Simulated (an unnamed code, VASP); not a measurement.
## MgB4C in VASP and in the unnamed code

Contents of INCAR:

```
SYSTEM = MgB4C
ALGO = Normal
EDIFF = 1E-7
EDIFFG = -0.01
ENCUT = 840
GGA = PE
GGA_COMPAT = .False.
IBRION = 2
ISIF = 3
ISMEAR = 0
LASPH = .True.
LCHARG = .False.
LREAL = .False.
LWAVE = .False.
NELM = 120
NELMIN = 4
NSW = 100
PREC = Accurate
SIGMA = 0.1
```

The input KPOINTS:

```
k-points
0
Gamma
  8 8 10
  0 0 0
```

POSCAR

```
MgB4C
1.0
    2.8624376692     -4.3268367239      0.0000000000
    2.8624376692      4.3268367239      0.0000000000
    0.0000000000      0.0000000000      3.6219496683
Mg B C
1 4 1
Direct
    0.0000000000      0.0000000000      0.5000000000
    0.7893525221      0.2106474779      0.7730837691
    0.2106474779      0.7893525221      0.7730837691
    0.7893525221      0.2106474779      0.2269162309
    0.2106474779      0.7893525221      0.2269162309
    0.0000000000      0.0000000000      0.0000000000
```

Input for the unnamed code:

```yaml
crystal:
  lattice:
    - [2.8624376692, -4.3268367239, 0.0]
    - [2.8624376692, 4.3268367239, 0.0]
    - [0.0, 0.0, 3.6219496683]
  atoms:
    - { symbol: Mg, position: [0.0, 0.0, 0.5] }
    - { symbol: B, position: [0.7893525221, 0.2106474779, 0.7730837691] }
    - { symbol: B, position: [0.2106474779, 0.7893525221, 0.7730837691] }
    - { symbol: B, position: [0.7893525221, 0.2106474779, 0.2269162309] }
    - { symbol: B, position: [0.2106474779, 0.7893525221, 0.2269162309] }
    - { symbol: C, position: [0.0, 0.0, 0.0] }
basis:
  ecutwfc: 420
kpoints:
  mp_grid: { grid: [8, 8, 10] }
hamiltonian:
  xc: pbe
scf:
  occupations: { method: gaussian, width: 0.1 }
output:
  forces: true
  stress: true
  eigenvalues: true
  write_density: true
  write_potential: true
  elf: true
  volumetric_format: npy
relax:
  adjacent_minimum: "off"
  f_tol: 0.01
  max_steps: 80
  cell: { stress_tol: 0.05 }
```

Alike in both runs: task relaxation of cell and atoms; functional PBE; k mesh 8 × 8 × 10; occupations gaussian, width 0.1 eV; no spin polarisation.

|  | VASP | unnamed code |
| --- | --- | --- |
| version | VASP 6.6.1 | unnamed code |
| potentials or method | VASP PAW PBE potentials, release 64 (Mg_sv, B, C) | scalar-relativistic, plane waves, PAW |
| plane-wave cutoff (eV) | 840 | 420 |
| valence electrons in the cell | 26 | 26 |

|  | VASP | unnamed code | unnamed code less VASP |
| --- | --- | --- | --- |
| gap on the k mesh at the Fermi level, each at its own relaxed structure (eV) | none | none | - |
| relaxed volume (Å³/atom) | 10.03 | 9.74 | -0.285 |
| relaxed length of the cell vector where the two differ most in proportion (Å) | 5.549 | 6.851 | +1.3023 |

A gap of «none» marks a metal or a gap that the smearing closes. One of these differences is far larger than is usual between the two programs; its cause wasn't traced.

Noted on VASP's run: the volume moved by over 15 %.

Run times:

- unnamed code: 286 s of wall time on 1 thread of an Intel Xeon 6975P-C (Granite Rapids), started by `dft run input.yaml --threads 1 --pin off --max-ram 2048MiB --backend cpu --events-out ev --progress --plain --runs-dir out`.

Each time is that of a single run on a host shared with other jobs, which can slow it. The unnamed code's time covers its whole relaxation, of 49 steps. The unnamed code was a development build. These times show the scale of the cost.
